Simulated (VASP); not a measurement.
# Os (P6_3/mmc) in VASP: electric field gradients with PBE

Aim: the electric field gradients of Os with PBE.

Everything below comes from runs of VASP 6.6.1. Logs are shortened: lines on timing, memory, paths and dates and some standing lists are left out, and cuts for length are marked.

### Step 1. The cell of the first run

It takes space group P6_3/mmc (No. 194, hexagonal). Conventional cell: a = 2.753 Å, b = 2.753 Å, c = 4.348 Å, α = 90.00°, β = 90.00°, γ = 120.00°. Within 3.6 Å of Os (site symmetry -6m2) lie 12 Os at 2.69 to 2.75 Å.

### Step 2. Electric field gradients, PBE

Input file INCAR:

```
SYSTEM = Os
PREC     = Accurate       ! precision mode
ENCUT    = 520            ! plane-wave cutoff, eV
EDIFF    = 1E-8           ! SCF threshold, eV
ISMEAR   = -1             ! smearing method
SIGMA    = 0.03           ! smearing width, eV
LREAL    = .False.        ! projectors in reciprocal space
LASPH    = .True.         ! aspherical terms in the spheres
NELM     = 120            ! most SCF steps
ALGO     = Normal         ! electronic algorithm
ISIF     = 2              ! what is computed and relaxed
LWAVE    = .False.        ! write WAVECAR
LCHARG   = .False.        ! write CHGCAR
GGA      = PE             ! functional
LEFG     = .True.       
NBANDS   = 15             ! bands
GGA_COMPAT= .False.
```

Input file KPOINTS:

```
regular mesh
0
Gamma
  16 16 9
  0 0 0
```

Input file POSCAR:

```
Os
1.0
    2.7532447616      0.0000000000      0.0000000000
   -1.3766223808      2.3843799064      0.0000000000
    0.0000000000      0.0000000000      4.3480091012
Os
2
Direct
    0.3333333333      0.6666666667      0.2500000000
    0.6666666667      0.3333333333      0.7500000000
```

Potentials or basis: VASP PAW PBE potentials, release 64 (Os).

Launch:

```
> cat potpaw_PBE.64/Os/POTCAR > POTCAR
> mpirun -np 1 vasp_std > vasp.out
```

OUTCAR:

```text
SYSTEM = Os
   PREC = Accurate
   ENCUT = 520
   EDIFF = 1E-8
   ISMEAR = -1
   LREAL = .False.
   LASPH = .True.
   NELM = 120
   ISIF = 2
   GGA = PE

 ion  position               nearest neighbor table
   1  0.333  0.667  0.250-   2 2.69   2 2.69   2 2.69   2 2.69   2 2.69   2 2.69
   2  0.667  0.333  0.750-   1 2.69   1 2.69   1 2.69   1 2.69   1 2.69   1 2.69

  LATTYP: Found a hexagonal cell.
 ALAT       =     2.7532447616
 C/A-ratio  =     1.5792308631

  Lattice vectors:

 A1 = (   2.7532447616,   0.0000000000,   0.0000000000)
 A2 = (  -1.3766223808,   2.3843799064,   0.0000000000)
 A3 = (   0.0000000000,   0.0000000000,   4.3480091012)

Analysis of symmetry for initial positions (statically):
=====================================================================
 Subroutine PRICEL returns:
 Original cell was already a primitive cell.

 Routine SETGRP: Setting up the symmetry group for a
 hexagonal supercell.

 Subroutine GETGRP returns: Found 24 space group operations
 (whereof 12 operations were pure point group operations)
 out of a pool of 24 trial point group operations.

The static configuration has the point symmetry D_3d.
 The point group associated with its full space group is D_6h.

Analysis of symmetry for dynamics (positions and initial velocities):
=====================================================================
 Subroutine PRICEL returns:
 Original cell was already a primitive cell.

 Routine SETGRP: Setting up the symmetry group for a
 hexagonal supercell.

 Subroutine GETGRP returns: Found 24 space group operations
 (whereof 12 operations were pure point group operations)
 out of a pool of 24 trial point group operations.

The dynamic configuration has the point symmetry D_3d.
 The point group associated with its full space group is D_6h.

 Subroutine INISYM returns: Found 24 space group operations
 (whereof 12 operations are pure point group operations),
 and found     1 'primitive' translations

----------------------------------------------------------------------------------------

                                     Primitive cell

  volume of cell :      28.5437

[... 135 lines left out ...]
 E-fermi :   9.1825     XC(G=0): -13.9422

 val. band max:        9.1751290342   @ k =   0.2500   0.0000   0.3333
 cond. band min:       9.1866553834   @ k =   0.3750   0.1250   0.3333
 fundamental gap:      0.0115263492
 Fermi energy:         9.1824627648

 k-point     1 :       0.0000    0.0000    0.0000
  band No.  band energies     occupation
      1      -1.5961      2.00000
      2       1.5618      2.00000
      3       6.1995      2.00000
      4       6.1995      2.00000
      5       6.4509      2.00000
      6       7.0146      2.00000
      7       7.0146      2.00000
      8       7.6445      2.00000
      9       7.6445      2.00000
     10       9.1970      0.76253
     11      10.8031      0.00000
     12      10.8031      0.00000
     13      18.0069      0.00000
     14      23.2032      0.00000
[... 401 lines left out ...]
      2       3.4420      2.00000
      3       3.5187      2.00000
      4       4.3004      2.00000
      5       5.5855      2.00000
      6       6.7368      2.00000
      7       6.9011      2.00000
      8       9.0444      1.98012
      9      10.6200      0.00000
     10      11.3745      0.00000
     11      11.8495      0.00000
     12      17.6154      0.00000
     13      19.0912      0.00000
     14      20.0357      0.00000
     15      20.2012      0.00000

 [... further k-points ...]

------------------------ aborting loop because EDIFF is reached ----------------------------------------

  FORCE on cell =-STRESS in cart. coord.  units (eV):
  Direction    XX          YY          ZZ          XY          YZ          ZX
  --------------------------------------------------------------------------------------
  -------------------------------------------------------------------------------------
  Total       -0.0195910     -0.0195910     -0.0413343     -0.0000000      0.0000000      0.0000000
  in kB       -1.0996543     -1.0996543     -2.3201203     -0.0000000      0.0000000      0.0000000
  external PRESSURE =      -1.5064763 kB  Pullay stress =       0.0000000 kB

 VOLUME and BASIS-vectors are now :
 -----------------------------------------------------------------------------
  energy-cutoff  :      520.00
  volume of cell :       28.54
      direct lattice vectors                 reciprocal lattice vectors
     2.753244762  0.000000000  0.000000000     0.363207810  0.209698127  0.000000000
    -1.376622381  2.384379906  0.000000000     0.000000000  0.419396254  0.000000000
     0.000000000  0.000000000  4.348009101     0.000000000  0.000000000  0.229990319

 POSITION                                       TOTAL-FORCE (eV/Angst)
 -----------------------------------------------------------------------------------
     -0.00000      1.58959      1.08700         0.000000      0.000000      0.000000
      1.37662      0.79479      3.26101        -0.000000      0.000000      0.000000
 -----------------------------------------------------------------------------------
    total drift:                               -0.000000      0.000000     -0.000000

  FREE ENERGIE OF THE ION-ELECTRON SYSTEM (eV)
  ---------------------------------------------------
  free  energy   TOTEN  =       -22.5057240031 eV

  energy  without entropy=      -22.5029301409  energy(sigma->0) =      -22.50432707

 Electric field gradients (V/A^2)
---------------------------------------------------------------------
 ion       V_xx      V_yy      V_zz      V_xy      V_xz      V_yz
---------------------------------------------------------------------
   1      38.653    38.653   -77.305    -0.000     0.000     0.000
   2      38.653    38.653   -77.305    -0.000     0.000     0.000
---------------------------------------------------------------------

 Electric field gradients after diagonalization (V/A^2)
 (convention: |V_zz| > |V_xx| > |V_yy|)
----------------------------------------------------------------------
 ion       V_xx      V_yy      V_zz     asymmetry (V_yy - V_xx)/ V_zz
----------------------------------------------------------------------
   1      38.653    38.652   -77.305       0.000
   2      38.653    38.652   -77.305       0.000
----------------------------------------------------------------------

           NMR quadrupolar parameters

 Cq : quadrupolar parameter    Cq=e*Q*V_zz/h
 eta: asymmetry parameters     (V_yy - V_xx)/ V_zz
 Q  : nuclear electric quadrupole moment in mb (millibarn)
----------------------------------------------------------------------
 ion       Cq(MHz)       eta       Q (mb)
----------------------------------------------------------------------
   1      -0.187       0.000       1.000
   2      -0.187       0.000       1.000
----------------------------------------------------------------------
```

OSZICAR:

```text
N       E                     dE             d eps       ncg     rms          rms(c)
DAV:   1     0.102139865374E+03    0.10214E+03   -0.74194E+03  4500   0.102E+03
DAV:   2    -0.190940815656E+02   -0.12123E+03   -0.10592E+03  4598   0.325E+02
DAV:   3    -0.239053430258E+02   -0.48113E+01   -0.46448E+01  6040   0.569E+01
DAV:   4    -0.239416039812E+02   -0.36261E-01   -0.36199E-01  4942   0.517E+00
DAV:   5    -0.239418039514E+02   -0.19997E-03   -0.19996E-03  6076   0.356E-01    0.223E+01
DAV:   6    -0.228330714982E+02    0.11087E+01   -0.94236E-01  5704   0.827E+00    0.994E+00
DAV:   7    -0.225137888780E+02    0.31928E+00   -0.63661E-01  5788   0.668E+00    0.490E-01
DAV:   8    -0.225087490049E+02    0.50399E-02   -0.64580E-03  4598   0.590E-01    0.345E-01
DAV:   9    -0.225057254167E+02    0.30236E-02   -0.17763E-03  5445   0.413E-01    0.469E-02
DAV:  10    -0.225057463141E+02   -0.20897E-04   -0.75865E-05  5816   0.757E-02    0.107E-02
DAV:  11    -0.225057254208E+02    0.20893E-04   -0.37998E-06  5004   0.200E-02    0.174E-03
DAV:  12    -0.225057243752E+02    0.10455E-05   -0.11421E-07  5963   0.346E-03    0.886E-04
DAV:  13    -0.225057241017E+02    0.27352E-06   -0.30393E-09  3678   0.526E-04    0.353E-04
DAV:  14    -0.225057240071E+02    0.94615E-07   -0.44961E-10  3069   0.159E-04    0.633E-05
DAV:  15    -0.225057240031E+02    0.40350E-08   -0.70577E-11  2845   0.955E-05
   1 F= -.22505724E+02 E0= -.22504327E+02  d E =-.279386E-02
```

stdout:

```text
POSCAR found type information on POSCAR Os
 POSCAR found :  1 types and       2 ions
 scaLAPACK will be used
 LDA part: xc-table for (Slater+PW92), standard interpolation
 POSCAR, INCAR and KPOINTS ok, starting setup
 FFT: planning ... GRIDC
 FFT: planning ... GRID_SOFT
 FFT: planning ... GRID
 WAVECAR not read
 entering main loop
ion   1

ion   2
```

Wall time 94 s (1 thread of Intel Xeon 8481C, shared host); peak memory 0.18 GiB.

What came out:

- Free energy: -22.5057 eV
- Pressure: -0.2 GPa
- Band gap on the k mesh: zero (bands 8 and 9 overlap by 3.71 eV)
- Largest electric field gradient by atom: Os -77.3 V/Å²

Levels at points of the mesh, in eV from the Fermi level:
```
           k point  band 6  band 7  band 8  band 9  band 10  band 11
(0.00, 0.00, 0.00)   -2.17   -2.17   -1.54   -1.54     0.01     1.62
(0.50, 0.00, 0.00)   -2.52   -1.85    1.94    2.49     2.61     4.27
```

Electric field gradients, principal values (V/Å²):
```tsv
atom	least	middle	greatest (by size)
1 Os	38.652	38.653	-77.305
2 Os	38.652	38.653	-77.305
```

Caveat: without QUAD_EFG the Cq values of the log hold for a quadrupole moment of 1 mb, not for the nuclei; spin-orbit coupling is left out, which moves the levels of the heavy elements.
